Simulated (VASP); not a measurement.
# MgO (e600) (Fm-3m) in VASP: a series of runs

Runs on MgO (e600). Level: PBE. Tasks: vibrations by perturbation theory, elastic constants.

Program: VASP 6.6.1. These are calculated values, not measurements. Logs are shortened: lines on timing, memory, paths and dates and some standing lists are left out, and cuts for length are marked.

## Step 1: The cell of the first run

It takes space group Fm-3m (No. 225, cubic). The conventional cell has a = 4.254 Å, b = 4.254 Å, c = 4.254 Å, α = 90.00°, β = 90.00°, γ = 90.00°. Mg (site symmetry m-3m) has 6 O at 2.13 Å within 2.8 Å. O (site symmetry m-3m) has 6 Mg at 2.13 Å within 2.8 Å.

## Step 2: Vibrations by perturbation theory, PBE

File INCAR:

```
ALGO = Normal
EDIFF = 1E-8
ENCUT = 520
GGA = PE
IBRION = 8
ISIF = 2
ISMEAR = 0
LASPH = True
LCHARG = False
LEPSILON = True
LREAL = False
LWAVE = False
NELM = 80
NSW = 1
PREC = Accurate
SIGMA = 0.01
```

File KPOINTS:

```
k-points
0
Gamma
  10 10 10
```

File POSCAR:

```
MgO
1.0
    0.0000000000      2.1269997919      2.1269997919
    2.1269997919      0.0000000000      2.1269997919
    2.1269997919      2.1269997919      0.0000000000
Mg O
1 1
Direct
    0.0000000000      0.0000000000      0.0000000000
    0.5000000000      0.5000000000      0.5000000000
```

Potentials or basis: VASP PAW PBE potentials, release 64 (Mg, O).

Command:

```bash
$ cat potpaw_PBE.64/Mg/POTCAR potpaw_PBE.64/O/POTCAR > POTCAR
$ mpirun -np 1 vasp_std > vasp.out
```

OUTCAR:

```text
EDIFF = 1E-8
   ENCUT = 520
   GGA = PE
   IBRION = 8
   ISIF = 2
   ISMEAR = 0
   LASPH = True
   LEPSILON = True
   LREAL = False
   NELM = 80
   NSW = 1
   PREC = Accurate

 ion  position               nearest neighbor table
   1  0.000  0.000  0.000-   2 2.13   2 2.13   2 2.13   2 2.13   2 2.13   2 2.13
   2  0.500  0.500  0.500-   1 2.13   1 2.13   1 2.13   1 2.13   1 2.13   1 2.13

  LATTYP: Found a face centered cubic cell.
 ALAT       =     4.2539995838

  Lattice vectors:

 A1 = (   0.0000000000,   2.1269997919,   2.1269997919)
 A2 = (   2.1269997919,   0.0000000000,   2.1269997919)
 A3 = (   2.1269997919,   2.1269997919,   0.0000000000)

Analysis of symmetry for initial positions (statically):
=====================================================================
 Subroutine PRICEL returns:
 Original cell was already a primitive cell.

 Routine SETGRP: Setting up the symmetry group for a
 face centered cubic supercell.

 Subroutine GETGRP returns: Found 48 space group operations
 (whereof 48 operations were pure point group operations)
 out of a pool of 48 trial point group operations.

The static configuration has the point symmetry O_h .

Analysis of symmetry for dynamics (positions and initial velocities):
=====================================================================
 Subroutine PRICEL returns:
 Original cell was already a primitive cell.

 Routine SETGRP: Setting up the symmetry group for a
 face centered cubic supercell.

 Subroutine GETGRP returns: Found 48 space group operations
 (whereof 48 operations were pure point group operations)
 out of a pool of 48 trial point group operations.

The dynamic configuration has the point symmetry O_h .

 Subroutine INISYM returns: Found 48 space group operations
 (whereof 48 operations are pure point group operations),
 and found     1 'primitive' translations

----------------------------------------------------------------------------------------

                                     Primitive cell

  volume of cell :      19.2456

  direct lattice vectors                    reciprocal lattice vectors
     0.000000000  2.126999792  2.126999792    -0.235072896  0.235072896  0.235072896
     2.126999792  0.000000000  2.126999792     0.235072896 -0.235072896  0.235072896
     2.126999792  2.126999792  0.000000000     0.235072896  0.235072896 -0.235072896

  length of vectors
     3.008031953  3.008031953  3.008031953     0.407158199  0.407158199  0.407158199

  position of ions in fractional coordinates (direct lattice)
     0.000000000  0.000000000  0.000000000
     0.500000000  0.500000000  0.500000000

  ion indices of the primitive-cell ions
   primitive index   ion index
                 1           1
                 2           2

----------------------------------------------------------------------------------------

 KPOINTS: k-points

Automatic generation of k-mesh.
 Grid dimensions read from file:
 generate k-points for:   10   10   10

 Generating k-lattice:

  Cartesian coordinates                     Fractional coordinates (reciprocal lattice)
    -0.023507290  0.023507290  0.023507290     0.100000000  0.000000000  0.000000000
     0.023507290 -0.023507290  0.023507290     0.000000000  0.100000000  0.000000000
     0.023507290  0.023507290 -0.023507290     0.000000000  0.000000000  0.100000000

  Length of vectors
     0.040715820  0.040715820  0.040715820

  Shift w.r.t. Gamma in fractional coordinates (k-lattice)
     0.000000000  0.000000000  0.000000000

 Subroutine IBZKPT returns following result:
 ===========================================

 Found     47 irreducible k-points:

 Following reciprocal coordinates:
            Coordinates               Weight
  0.000000  0.000000  0.000000      1.000000
  0.100000  0.000000  0.000000      8.000000
  0.200000  0.000000  0.000000      8.000000
[... 369 lines left out ...]
     0.000000000  2.126999792  2.126999792    -0.235072896  0.235072896  0.235072896
     2.126999792  0.000000000  2.126999792     0.235072896 -0.235072896  0.235072896
     2.126999792  2.126999792  0.000000000     0.235072896  0.235072896 -0.235072896

 POSITION                                       TOTAL-FORCE (eV/Angst)
 -----------------------------------------------------------------------------------
      0.00000      0.00000      0.00000         0.000000      0.000000     -0.000000
      2.12700      2.12700      2.12700        -0.000000     -0.000000      0.000000
 -----------------------------------------------------------------------------------
    total drift:                               -0.000000     -0.000000      0.000000

  FREE ENERGIE OF THE ION-ELECTRON SYSTEM (eV)
  ---------------------------------------------------
  free  energy   TOTEN  =       -11.9116685357 eV

  energy  without entropy=      -11.9116685357  energy(sigma->0) =      -11.91166854

 HEAD OF MICROSCOPIC STATIC DIELECTRIC TENSOR (INDEPENDENT PARTICLE, excluding Hartree and local field effects)
 ------------------------------------------------------
           3.234531     0.000000    -0.000000
           0.000000     3.234531     0.000000
          -0.000000     0.000000     3.234531
 ------------------------------------------------------

 Free energy of the ion-electron system (eV)
  ---------------------------------------------------
  ---------------------------------------------------
  free energy    TOTEN  =        -0.12748048 eV

  energy without entropy =       -0.12748048

------------------------ aborting loop because EDIFF is reached ----------------------------------------

--------------------------------------- Ionic step        2  -------------------------------------------

------------------------ aborting loop because EDIFF is reached ----------------------------------------

--------------------------------------- Ionic step        3  -------------------------------------------

------------------------ aborting loop because EDIFF is reached ----------------------------------------

 PIEZOELECTRIC TENSOR FIELD DIRECTION 3  (e Angst)
 -----------------------------------------------------------------------------
    -0.00015  0.00000 -0.00000           ( -0.00001  0.00000 -0.00000)
     0.00000 -0.00015 -0.00000           (  0.00000 -0.00001  0.00000)
    -0.00000 -0.00000 -0.00017           ( -0.00000  0.00000 -0.00001)

 PIEZOELECTRIC TENSOR FIELD DIRECTION 3  (C/m^2)
 -----------------------------------------------------------------------------
    -0.00013  0.00000 -0.00000
     0.00000 -0.00013 -0.00000
    -0.00000 -0.00000 -0.00014

--------------------------------------- Ionic step        4  -------------------------------------------

------------------------ aborting loop because EDIFF is reached ----------------------------------------

[... ionic steps 5 to 6 ...]

--------------------------------------- Ionic step        7  -------------------------------------------

 Free energy of the ion-electron system (eV)
  ---------------------------------------------------
  ---------------------------------------------------
  free energy    TOTEN  =        -0.36011688 eV

  energy without entropy =       -0.36011688

------------------------ aborting loop because EDIFF is reached ----------------------------------------

 INTERNAL STRAIN TENSOR  FOR ION    2  DIRECTION 1   (eV/Angst):
 -----------------------------------------------------------------------------
    -0.00446 -0.00000  0.00000
     0.00000  0.00694  0.00000
     0.00000  0.00000  0.00694

 MACROSCOPIC STATIC DIELECTRIC TENSOR (including local field effects in DFT)
 ------------------------------------------------------
           3.170768     0.000000     0.000000
           0.000000     3.170768    -0.000000
          -0.000000     0.000000     3.170768
 ------------------------------------------------------

 PIEZOELECTRIC TENSOR (including local field effects)  for field in x, y, z        (e  Angst)
          XX          YY          ZZ          XY          YZ          ZX
  --------------------------------------------------------------------------------
  x     0.00000     0.00000     0.00000     0.00000     0.00000     0.00000
  y     0.00000     0.00000     0.00000     0.00000     0.00000     0.00000
  z     0.00000     0.00000     0.00000     0.00000     0.00000     0.00000

 PIEZOELECTRIC TENSOR (including local field effects)  for field in x, y, z        (C/m^2)
          XX          YY          ZZ          XY          YZ          ZX
  --------------------------------------------------------------------------------
  x     0.00000     0.00000     0.00000     0.00000     0.00000     0.00000
  y     0.00000     0.00000     0.00000     0.00000     0.00000     0.00000
  z     0.00000     0.00000     0.00000     0.00000     0.00000     0.00000

 BORN EFFECTIVE CHARGES (including local field effects) (in |e|, cummulative output)
 ---------------------------------------------------------------------------------
 ion    1
    1     1.98157     0.00000    -0.00000
    2     0.00000     1.98157     0.00000
    3    -0.00000    -0.00000     1.98157
 ion    2
    1    -1.98157    -0.00000     0.00000
    2    -0.00000    -1.98157    -0.00000
    3     0.00000     0.00000    -1.98157

 INTERNAL STRAIN TENSOR FOR ION    2 for displacements in x,y,z  (eV/Angst):
          X           Y           Z          XY          YZ          ZX
  --------------------------------------------------------------------------------
  x     0.00000     0.00000     0.00000     0.00000     0.00000     0.00000
  y     0.00000     0.00000     0.00000     0.00000     0.00000     0.00000
  z     0.00000     0.00000     0.00000     0.00000     0.00000     0.00000

 SECOND DERIVATIVES (NOT SYMMETRIZED)
 ------------------------------------
               1X          1Y          1Z          2X          2Y          2Z
  1X    -4.787118    0.000000    0.000000    4.787118    0.000000    0.000000
  1Y     0.000000   -4.787118    0.000000    0.000000    4.787118    0.000000
  1Z     0.000000    0.000000   -4.787118    0.000000    0.000000    4.787118
  2X     4.805583    0.000000    0.000000   -4.805583    0.000000    0.000000
  2Y     0.000000    4.805583    0.000000    0.000000   -4.805583    0.000000
  2Z     0.000000    0.000000    4.805583    0.000000    0.000000   -4.805583

 Eigenvectors and eigenvalues of the dynamical matrix
 ----------------------------------------------------

   1 f  =   11.024633 THz    69.269815 2PiTHz  367.742188 cm-1    45.594200 meV
             X         Y         Z           dx          dy          dz
      0.000000  0.000000  0.000000     0.000000    0.629327    0.000000
      2.127000  2.127000  2.127000     0.000000   -0.777141    0.000000
[... 21 lines left out ...]
   6 f/i=    0.010379 THz     0.065213 2PiTHz    0.346203 cm-1     0.042924 meV
             X         Y         Z           dx          dy          dz
      0.000000  0.000000  0.000000     0.000000    0.000000    0.777141
      2.127000  2.127000  2.127000     0.000000    0.000000    0.629327

--------------------------------------------------------------------------------------------------------

 MACROSCOPIC STATIC DIELECTRIC TENSOR IONIC CONTRIBUTION
 ------------------------------------------------------
           7.697322     0.000000    -0.000000
           0.000000     7.697322    -0.000000
          -0.000000    -0.000000     7.697322
 ------------------------------------------------------

 ELASTIC MODULI CONTR FROM IONIC RELAXATION (kBar)
 Direction    XX          YY          ZZ          XY          YZ          ZX
 --------------------------------------------------------------------------------
 XX           0.0000      0.0000      0.0000      0.0000      0.0000      0.0000
 YY           0.0000      0.0000      0.0000      0.0000      0.0000      0.0000
 ZZ           0.0000      0.0000      0.0000      0.0000      0.0000      0.0000
 XY           0.0000      0.0000      0.0000      0.0000      0.0000      0.0000
 YZ           0.0000      0.0000      0.0000      0.0000      0.0000      0.0000
 ZX           0.0000      0.0000      0.0000      0.0000      0.0000      0.0000
 --------------------------------------------------------------------------------

 PIEZOELECTRIC TENSOR IONIC CONTR  for field in x, y, z        (C/m^2)
          XX          YY          ZZ          XY          YZ          ZX
  --------------------------------------------------------------------------------
  x     0.00000     0.00000     0.00000     0.00000     0.00000     0.00000
  y     0.00000     0.00000     0.00000     0.00000     0.00000     0.00000
  z     0.00000     0.00000     0.00000     0.00000     0.00000     0.00000
```

Wall time 76 s (1 thread of Intel Xeon 6975P-C, shared host); peak memory 0.18 GiB.

What came out:

- Electronic dielectric tensor (diagonal): 3.17
- Born charges (mean of the diagonal): Mg +1.98; O -1.98 e
- Highest phonon frequency at Γ, LO-TO splitting left out: 368 cm⁻¹

Phonon frequencies in cm⁻¹ (negative: imaginary):
```tsv
q point	frequencies
(0.000, 0.000, 0.000)	0 0 0 368 368 368
```

Electronic dielectric tensor:
```
3.17 0.00 0.00
0.00 3.17 0.00
0.00 0.00 3.17
```

Born effective charge tensors (e):
atom 1, Mg
```
1.98 0.00 0.00
0.00 1.98 0.00
0.00 0.00 1.98
```
atom 2, O
```
-1.98  0.00  0.00
 0.00 -1.98  0.00
 0.00  0.00 -1.98
```

## Step 3: Elastic constants, PBE

File INCAR:

```
  PREC = Accurate
  ENCUT = 600
  EDIFF = 1E-8
  ISMEAR = 0
  SIGMA = 0.01
  LREAL = F
  LASPH = T
  NELM = 80
  ALGO = Normal
  ISIF = 3
  LWAVE = F
  LCHARG = T
  GGA = PE
  IBRION = 6
  NFREE = 2
  POTIM = 0.015
  NSW = 1
```

File KPOINTS:

```
Automatic mesh
0
Gamma
  10 10 10
```

POSCAR is that of step 2.

Potentials or basis: VASP PAW PBE potentials, release 64 (Mg, O).

Command:

```bash
$ cat potpaw_PBE.64/Mg/POTCAR potpaw_PBE.64/O/POTCAR > POTCAR
$ mpirun -np 1 vasp_std > vasp.out
```

Run time: 3.6 min. Hardware: 1 thread of Intel Xeon 6975P-C, shared host; peak memory 0.24 GiB.

Results (log left out):

```
Elastic constants C11, C12, C44                         : 266, 89, 142 GPa
Voigt bulk modulus                                      : 148 GPa
Highest phonon frequency at Γ, LO-TO splitting left out : 367 cm⁻¹
```

Phonon frequencies in cm⁻¹ (negative: imaginary):
```
              q point        frequencies
(0.000, 0.000, 0.000)  0 0 0 367 367 367
```

Elastic tensor in Voigt notation (GPa, in the Cartesian axes of the cell as first typed):
```
266  89  89   0   0   0
 89 266  89   0   0   0
 89  89 266   0   0   0
  0   0   0 142   0   0
  0   0   0   0 142   0
  0   0   0   0   0 142
```

Clamped-ion elastic tensor (GPa):
```
266  89  89   0   0   0
 89 266  89   0   0   0
 89  89 266   0   0   0
  0   0   0 142   0   0
  0   0   0   0 142   0
  0   0   0   0   0 142
```

Pressure term: the cell is under a tension of 0.99 GPa (a pressure of −0.99 GPa), the mean of the first three numbers on the first "in kB" line of OUTCAR. With IBRION = 6, VASP's tables follow a convention in which the nine constants of the upper-left block (C11, C12, …, C33) lack the cell's pressure, while stability, moduli and sound speeds follow from the slopes of stress against strain, which include it. So 0.99 GPa was taken from those nine, and the others, such as C44, are unchanged. That makes C11 266 GPa in place of 267, and the Voigt bulk modulus 148 GPa in place of 149.
